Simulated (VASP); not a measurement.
Here is a VASP 6.6.1 calculation.

Contents of POSCAR:

```
MoS2
1.0
    3.1993706427      0.0000000000      0.0000000000
   -1.5996853213      2.7707362527      0.0000000000
    0.0000000000      0.0000000000     18.1200000000
S Mo
2 1
Direct
    0.3333333333      0.6666666667      0.4146012389
    0.3333333333      0.6666666667      0.5853987611
    0.6666666667      0.3333333333      0.5000000000
```

File INCAR.step1:

```
SYSTEM = MoS2
PREC = Accurate
ENCUT = 440
ISMEAR = 0
SIGMA = 0.01
LREAL = .False.
LASPH = .True.
NELM = 120
NBANDS = 20
GGA = PE
ALGO = Normal
EDIFF = 1E-5
LWAVE = .True.
LCHARG = .False.
GGA_COMPAT = .False.
NELMDL = -8
```

Contents of INCAR.step2:

```
SYSTEM = MoS2
PREC = Accurate
ENCUT = 440
EDIFF = 1E-6
ISMEAR = 0
SIGMA = 0.01
LREAL = .False.
LASPH = .True.
NELM = 120
ALGO = Normal
ISIF = 2
LWAVE = .False.
LCHARG = .True.
METAGGA = R2SCAN
LMIXTAU = .True.
LELF = .True.
LVHAR = .True.
NBANDS = 20
ISTART = 1
GGA_COMPAT = .False.
```

The input KPOINTS:

```
regular mesh
0
Gamma
  12 12 1
  0 0 0
```

Potentials or basis: VASP PAW PBE potentials, release 64 (S, Mo_sv).

Command:

```console
$ cat potpaw_PBE.64/S/POTCAR potpaw_PBE.64/Mo_sv/POTCAR > POTCAR
$ cp INCAR.step1 INCAR
$ mpirun -np 1 vasp_std > vasp.out
$ cp INCAR.step2 INCAR
$ mpirun -np 1 vasp_std > vasp.out
```

What does it give for the band gap on the k mesh?

1.57 eV (least direct gap 1.72 eV).

What does it give for the largest force?

0.004 eV/Å.

Forces in eV/Å, atoms in the order of the input:
```
S    0.000  0.000 -0.004
S    0.000  0.000  0.004
Mo   0.000  0.000  0.000
```

Caveat: the PAW data sets were made with another functional, which shifts forces and pressure a little.

The r2SCAN single point behind this (3 atoms in its input) took 3.6 min on one MPI rank of Intel Xeon 8481C. The host was shared, so the time is rough.
